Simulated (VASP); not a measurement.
Input of a VASP 6.6.1 run:

The input INCAR:

```
AGGAC = 1.0 ; AGGAX = 1.0
ALDAC = 0.0 ; ALDAX = 1.0
ALGO = Normal ; EDIFF = 1E-8
ENCUT = 600 ; GGA = B5
GGA_COMPAT = F ; IBRION = 6
ISIF = 3 ; ISMEAR = -1
IVDW = 12 ; LASPH = T
LCHARG = T ; LREAL = F
LWAVE = F ; NBANDS = 15
NELM = 120 ; NFREE = 2
NSW = 1 ; POTIM = 0.015
PREC = Accurate ; SIGMA = 0.1
VDW_A1 = 0.4298 ; VDW_A2 = 4.2359
VDW_S6 = 1.0 ; VDW_S8 = 2.6996
```

KPOINTS

```
k-points
0
Gamma
  7 7 7
```

Contents of POSCAR:

```
KF
1.0
    0.0000000000      2.6718500000      2.6718500000
    2.6718500000      0.0000000000      2.6718500000
    2.6718500000      2.6718500000      0.0000000000
K F
1 1
Direct
    0.0000000000      0.0000000000      0.0000000000
    0.5000000000      0.5000000000      0.5000000000
```

Potentials or basis: VASP PAW PBE potentials, release 64 (K_sv, F).

The run is started by

```bash
$ cat potpaw_PBE.64/K_sv/POTCAR potpaw_PBE.64/F/POTCAR > POTCAR
$ mpirun -np 1 vasp_std > vasp.out
```

**Question.** What does it give for the elastic constants C11, C12, C44?

**Answer.** 74, 10, 12 GPa.

**Question.** Estimate the Voigt bulk modulus.

**Answer.** 31 GPa.

**Question.** Estimate the highest phonon frequency at Γ, LO-TO splitting left out.

**Answer.** 194 cm⁻¹.

**Question.** Predict the dispersion energy per atom.

**Answer.** -0.374 eV.

Clamped-ion elastic tensor (GPa):
```
74 10 10  0  0  0
10 74 10  0  0  0
10 10 74  0  0  0
 0  0  0 12  0  0
 0  0  0  0 12  0
 0  0  0  0  0 12
```

On the elastic constants: the cell is under a tension of 0.89 GPa (a pressure of −0.89 GPa), the mean of the first three numbers on the first "in kB" line of OUTCAR. By the convention of its IBRION = 6 tables, VASP leaves the pressure out of the nine constants of the upper-left block (C11, C12, …, C33). The slopes of stress against strain, which give the moduli and decide stability, include it. So 0.89 GPa was taken from those nine, and the others, such as C44, are unchanged. That makes C11 74 GPa in place of 75, and the Voigt bulk modulus 31 GPa in place of 32.

Caveat: three body term missing; the PAW data sets were made with another functional, which shifts forces and pressure a little.

The BLYP+D3(BJ) elastic-constant run behind this (2 atoms in its input) took 12 min of wall time on one MPI rank of Intel Xeon Platinum 8259CL (Skylake/Cascade Lake). The host was shared with other jobs, which can slow a run.
